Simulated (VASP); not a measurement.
# Si3O (P6_322) in VASP: vibrations by perturbation theory with PBE

Aim: the vibrations by perturbation theory of Si3O with PBE.

Program: VASP 6.6.1. These are calculated values, not measurements. Logs are shortened: lines on timing, memory, paths and dates and some standing lists are left out, and cuts for length are marked.

## Step 1: The cell of the first run

It takes space group P6_322 (No. 182, hexagonal). The conventional cell has a = 6.131 Å, b = 6.131 Å, c = 3.483 Å, α = 90.00°, β = 90.00°, γ = 120.00°. Si (site symmetry 2) has 2 O at 2.17 Å and 6 Si at 2.52 to 2.77 Å within 2.9 Å. O (site symmetry 32) has 6 Si at 2.17 Å within 2.9 Å.

## Step 2: Vibrations by perturbation theory, PBE

Input file INCAR:

```
SYSTEM = Si3O
  ALGO = Normal
  EDIFF = 1E-8
  ENCUT = 520
  GGA = PE
  IBRION = 8
  ISIF = 2
  ISMEAR = -1
  KPAR = 2
  LASPH = .TRUE.
  LCHARG = .TRUE.
  LREAL = .FALSE.
  LWAVE = .FALSE.
  NELM = 80
  NSW = 1
  PREC = Accurate
  SIGMA = 0.15
```

Input file KPOINTS:

```
k-points
0
G
  6 6 12
  0 0 0
```

Input file POSCAR:

```
Si3O
1.0
    6.1312809552      0.0000000000      0.0000000000
   -3.0656404776      5.3098450650      0.0000000000
    0.0000000000      0.0000000000      3.4834198385
Si O
6 2
Direct
    0.3519637054      0.0000000000      0.0000000000
    0.3519637054      0.3519637054      0.5000000000
    0.0000000000      0.3519637054      0.0000000000
    0.6480362946      0.0000000000      0.5000000000
    0.6480362946      0.6480362946      0.0000000000
    0.0000000000      0.6480362946      0.5000000000
    0.3333333333      0.6666666667      0.2500000000
    0.6666666667      0.3333333333      0.7500000000
```

Potentials or basis: VASP PAW PBE potentials, release 64 (Si, O).

Started as:

```sh
$ cat potpaw_PBE.64/Si/POTCAR potpaw_PBE.64/O/POTCAR > POTCAR
$ mpirun -np 2 vasp_std > vasp.out
```

OUTCAR:

```text
SYSTEM = Si3O
   EDIFF = 1E-8
   ENCUT = 520
   GGA = PE
   IBRION = 8
   ISIF = 2
   ISMEAR = -1
   LASPH = .TRUE.
   LREAL = .FALSE.
   NELM = 80
   NSW = 1
   PREC = Accurate

 ion  position               nearest neighbor table
   1  0.352  0.000  0.000-   7 2.17   8 2.17   4 2.52   4 2.52   6 2.77   2 2.77   2 2.77   6 2.77

   2  0.352  0.352  0.500-   8 2.17   7 2.17   5 2.52   5 2.52   3 2.77   3 2.77   1 2.77   1 2.77

   3  0.000  0.352  0.000-   8 2.17   7 2.17   6 2.52   6 2.52   2 2.77   2 2.77   4 2.77   4 2.77

   4  0.648  0.000  0.500-   8 2.17   7 2.17   1 2.52   1 2.52   5 2.77   3 2.77   3 2.77   5 2.77

   5  0.648  0.648  0.000-   7 2.17   8 2.17   2 2.52   2 2.52   6 2.77   6 2.77   4 2.77   4 2.77

   6  0.000  0.648  0.500-   7 2.17   8 2.17   3 2.52   3 2.52   5 2.77   5 2.77   1 2.77   1 2.77

   7  0.333  0.667  0.250-   6 2.17   1 2.17   3 2.17   4 2.17   5 2.17   2 2.17
   8  0.667  0.333  0.750-   3 2.17   4 2.17   6 2.17   1 2.17   2 2.17   5 2.17

  LATTYP: Found a hexagonal cell.
 ALAT       =     6.1312809552
 C/A-ratio  =     0.5681390013

  Lattice vectors:

 A1 = (   6.1312809552,   0.0000000000,   0.0000000000)
 A2 = (  -3.0656404776,   5.3098450650,   0.0000000000)
 A3 = (   0.0000000000,   0.0000000000,   3.4834198385)

Analysis of symmetry for initial positions (statically):
=====================================================================
 Subroutine PRICEL returns:
 Original cell was already a primitive cell.

 Routine SETGRP: Setting up the symmetry group for a
 hexagonal supercell.

 Subroutine GETGRP returns: Found 12 space group operations
 (whereof  6 operations were pure point group operations)
 out of a pool of 24 trial point group operations.

[... 867 lines left out ...]

 INTERNAL STRAIN TENSOR  FOR ION    7  DIRECTION 3   (eV/Angst):
 -----------------------------------------------------------------------------
     0.01132  0.01249  0.00000
    -0.01249  0.01132  0.00000
     0.00000 -0.00000 -0.01246

 INTERNAL STRAIN TENSOR FOR ION    8 for displacements in x,y,z  (eV/Angst):
          X           Y           Z          XY          YZ          ZX
  --------------------------------------------------------------------------------
  x    -0.00000     0.00000    -0.00000     5.41784     0.42361     0.00000
  y     5.41784    -5.41784     0.00000     0.00000     0.00000    -0.45186
  z     0.00000     0.00000     0.00000    -0.01249     0.00000    -0.00000

 SECOND DERIVATIVES (NOT SYMMETRIZED)
 ------------------------------------
               1X          1Y          1Z          2X          2Y          2Z          3X          3Y          3Z          4X          4Y          4Z          5X          5Y          5Z          6X          6Y          6Z          7X          7Y          7Z          8X          8Y          8Z
  1X    -2.047373    0.000000    0.000000   -0.038814   -0.235119   -0.318202    0.660279    0.226177   -0.206042    2.283580    0.000000    0.000000    0.660279   -0.226177    0.206042   -0.038814    0.235119    0.318202   -0.739569    0.314781   -0.461724   -0.739569   -0.314781    0.461724
  1Y     0.000000    0.529827   -0.568829   -1.622661    1.035420   -0.739929    0.495720    1.076466    0.420303    0.000000   -1.526147   -1.693237   -0.495720    1.076466    0.420303    1.622661    1.035420   -0.739929    0.658611   -1.613726    1.450658   -0.658611   -1.613726    1.450658
  1Z    -0.000000   -0.572218   -3.731112    0.796306   -0.094102    1.320850   -0.464635   -0.029129   -0.914819   -0.000000    1.689724    2.613341    0.464635   -0.029129   -0.914819   -0.796306   -0.094102    1.320850    0.174004   -0.435522    0.152855   -0.174004   -0.435522    0.152855
  2X    -0.037581   -1.623373    0.799898   -0.114473   -1.115961    0.492620    1.571304    0.693059    0.481696    0.659829   -0.495460   -0.467015   -0.573715    1.649660    1.466387    1.285010    0.135032   -0.260972   -0.973695    0.793784   -1.025445   -1.816678   -0.036742   -1.487169
  2Y    -0.235831    1.034187   -0.094393   -1.115961   -1.403073   -0.284414   -0.694483   -0.574698   -0.645536   -0.225917    1.076917    0.031714    1.649660    1.331148   -0.846619   -0.134511    0.451735    0.388590    0.449954   -1.379599    1.125194    0.307088   -0.536617    0.325464
  2Z    -0.316659   -0.736672    1.320850    0.495555   -0.286109   -3.731112    0.479648    0.642571    1.320850   -0.207091   -0.416951   -0.914819   -1.463344    0.844862    2.613341    0.257544    0.387821   -0.914819    0.290171   -0.368453    0.152855    0.464175   -0.067069    0.152855
  3X     0.659829    0.495460   -0.467015    1.571304   -0.693059    0.481696   -0.114473    1.115961    0.492620   -0.037581    1.623373    0.799898    1.285010   -0.135032   -0.260972   -0.573715   -1.649660    1.466387   -0.973695   -0.793784   -1.025445   -1.816678    0.036742   -1.487169
  3Y     0.225917    1.076917   -0.031714    0.694483   -0.574698    0.645536    1.115961   -1.403073    0.284414    0.235831    1.034187    0.094393    0.134511    0.451735   -0.388590   -1.649660    1.331148    0.846619   -0.449954   -1.379599   -1.125194   -0.307088   -0.536617   -0.325464
  3Z    -0.207091    0.416951   -0.914819    0.479648   -0.642571    1.320850    0.495555    0.286109   -3.731112   -0.316659    0.736672    1.320850    0.257544   -0.387821   -0.914819   -1.463344   -0.844862    2.613341    0.290171    0.368453    0.152855    0.464175    0.067069    0.152855
  4X     2.283580    0.000000    0.000000    0.660279   -0.226177   -0.206042   -0.038814    0.235119   -0.318202   -2.047373    0.000000    0.000000   -0.038814   -0.235119    0.318202    0.660279    0.226177    0.206042   -0.739569   -0.314781   -0.461724   -0.739569    0.314781    0.461724
  4Y     0.000000   -1.526147    1.693237   -0.495720    1.076466   -0.420303    1.622661    1.035420    0.739929    0.000000    0.529827    0.568829   -1.622661    1.035420    0.739929    0.495720    1.076466   -0.420303   -0.658611   -1.613726   -1.450658    0.658611   -1.613726   -1.450658
  4Z     0.000000   -1.689724    2.613341   -0.464635    0.029129   -0.914819    0.796306    0.094102    1.320850    0.000000    0.572218   -3.731112   -0.796306    0.094102    1.320850    0.464635    0.029129   -0.914819    0.174004    0.435522    0.152855   -0.174004    0.435522    0.152855
  5X     0.659829   -0.495460    0.467015   -0.573715    1.649660   -1.466387    1.285010    0.135032    0.260972   -0.037581   -1.623373   -0.799898   -0.114473   -1.115961   -0.492620    1.571304    0.693059   -0.481696   -1.816678   -0.036742    1.487169   -0.973695    0.793784    1.025445
  5Y    -0.225917    1.076917   -0.031714    1.649660    1.331148    0.846619   -0.134511    0.451735   -0.388590   -0.235831    1.034187    0.094393   -1.115961   -1.403073    0.284414   -0.694483   -0.574698    0.645536    0.307088   -0.536617   -0.325464    0.449954   -1.379599   -1.125194
  5Z     0.207091    0.416951   -0.914819    1.463344   -0.844862    2.613341   -0.257544   -0.387821   -0.914819    0.316659    0.736672    1.320850   -0.495555    0.286109   -3.731112   -0.479648   -0.642571    1.320850   -0.464175    0.067069    0.152855   -0.290171    0.368453    0.152855
  6X    -0.037581    1.623373   -0.799898    1.285010   -0.135032    0.260972   -0.573715   -1.649660   -1.466387    0.659829    0.495460    0.467015    1.571304   -0.693059   -0.481696   -0.114473    1.115961   -0.492620   -1.816678    0.036742    1.487169   -0.973695   -0.793784    1.025445
  6Y     0.235831    1.034187   -0.094393    0.134511    0.451735    0.388590   -1.649660    1.331148   -0.846619    0.225917    1.076917    0.031714    0.694483   -0.574698   -0.645536    1.115961   -1.403073   -0.284414   -0.307088   -0.536617    0.325464   -0.449954   -1.379599    1.125194
  6Z     0.316659   -0.736672    1.320850   -0.257544    0.387821   -0.914819    1.463344    0.844862    2.613341    0.207091   -0.416951   -0.914819   -0.479648    0.642571    1.320850   -0.495555   -0.286109   -3.731112   -0.464175   -0.067069    0.152855   -0.290171   -0.368453    0.152855
  7X    -0.739070    0.657749    0.173780   -0.972025    0.450502    0.290847   -0.972025   -0.450502    0.290847   -0.739070   -0.657749    0.173780   -1.815321    0.305368   -0.464626   -1.815321   -0.305368   -0.464626    3.714209    0.000000   -0.000000    3.338623    0.000000    0.000000
  7Y     0.316006   -1.611874   -0.436172    0.792245   -1.378919   -0.368584   -0.792245   -1.378919    0.368584   -0.316006   -1.611874    0.436172   -0.036375   -0.535623    0.067589    0.036375   -0.535623   -0.067589   -0.000000    3.714209    0.000000   -0.000000    3.338623    0.000000
  7Z    -0.461920    1.450636    0.153272   -1.025327    1.125352    0.153272   -1.025327   -1.125352    0.153272   -0.461920   -1.450636    0.153272    1.487247   -0.325283    0.153272    1.487247    0.325283    0.153272    0.000000    0.000000   -2.350664    0.000000    0.000000    1.431033
  8X    -0.739070   -0.657749   -0.173780   -1.815321    0.305368    0.464626   -1.815321   -0.305368    0.464626   -0.739070    0.657749   -0.173780   -0.972025    0.450502   -0.290847   -0.972025   -0.450502   -0.290847    3.338623    0.000000    0.000000    3.714209   -0.000000    0.000000
  8Y    -0.316006   -1.611874   -0.436172   -0.036375   -0.535623   -0.067589    0.036375   -0.535623    0.067589    0.316006   -1.611874    0.436172    0.792245   -1.378919    0.368584   -0.792245   -1.378919   -0.368584    0.000000    3.338623    0.000000    0.000000    3.714209    0.000000
  8Z     0.461920    1.450636    0.153272   -1.487247    0.325283    0.153272   -1.487247   -0.325283    0.153272    0.461920   -1.450636    0.153272    1.025327   -1.125352    0.153272    1.025327    1.125352    0.153272   -0.000000    0.000000    1.431033   -0.000000    0.000000   -2.350664

 Eigenvectors and eigenvalues of the dynamical matrix
 ----------------------------------------------------

   1 f  =   10.546172 THz    66.263555 2PiTHz  351.782441 cm-1    43.615444 meV
             X         Y         Z           dx          dy          dz
      2.157988  0.000000  0.000000    -0.000000    0.202734   -0.354352
      1.078994  1.868873  1.741710     0.175573   -0.101367    0.354352
     -1.078994  1.868873  0.000000    -0.175573   -0.101367   -0.354352
      3.973293  0.000000  1.741710    -0.000000    0.202734    0.354352
      1.986646  3.440972  0.000000     0.175573   -0.101367   -0.354352
     -1.986646  3.440972  1.741710    -0.175573   -0.101367    0.354352
     -0.000000  3.539897  0.870855    -0.000000    0.000000    0.000000
      3.065640  1.769948  2.612565     0.000000    0.000000   -0.000000
[... 243 lines left out ...]
  24 f/i=   11.482622 THz    72.147444 2PiTHz  383.019055 cm-1    47.488289 meV
             X         Y         Z           dx          dy          dz
      2.157988  0.000000  0.000000     0.000000    0.216888    0.042959
      1.078994  1.868873  1.741710    -0.048248    0.133318    0.021479
     -1.078994  1.868873  0.000000     0.048249    0.133318   -0.021479
      3.973293  0.000000  1.741710     0.000000    0.216888   -0.042959
      1.986646  3.440972  0.000000    -0.048248    0.133318   -0.021479
     -1.986646  3.440972  1.741710     0.048249    0.133318    0.021479
     -0.000000  3.539897  0.870855    -0.000001   -0.640303   -0.000000
      3.065640  1.769948  2.612565    -0.000001   -0.640303   -0.000000

--------------------------------------------------------------------------------------------------------

 ELASTIC MODULI CONTR FROM IONIC RELAXATION (kBar)
 Direction    XX          YY          ZZ          XY          YZ          ZX
 --------------------------------------------------------------------------------
 XX        -521.1568   -308.6372   -440.2946      0.0000      0.0000      0.0000
 YY        -308.6372   -521.1568   -440.2946     -0.0000      0.0000     -0.0000
 ZZ        -440.2946   -440.2946   -467.2469      0.0000      0.0000     -0.0000
 XY          -0.0000      0.0000     -0.0000   -106.2675      0.0000     -0.0000
 YZ           0.0000      0.0000      0.0000      0.0000   -285.3843      0.0000
 ZX           0.0000     -0.0000     -0.0000     -0.0000     -0.0000   -275.1379
 --------------------------------------------------------------------------------
```

Run time: 20 min. Hardware: 2 MPI ranks of AMD EPYC 9R45 (Zen 5), shared host; peak memory 1.1 GiB.

Results:

* Highest phonon frequency at Γ, LO-TO splitting left out: 352 cm⁻¹
* Most unstable mode: 383i cm⁻¹

Phonon frequencies in cm⁻¹ (negative: imaginary):
```tsv
q point	frequencies
(0.000, 0.000, 0.000)	-383 -383 -293 -179 -179 -98 -69 -69 0 0 0 64 64 165 165 207 207 214 214 216 221 257 265 352
```

Caveat: some modes are imaginary.
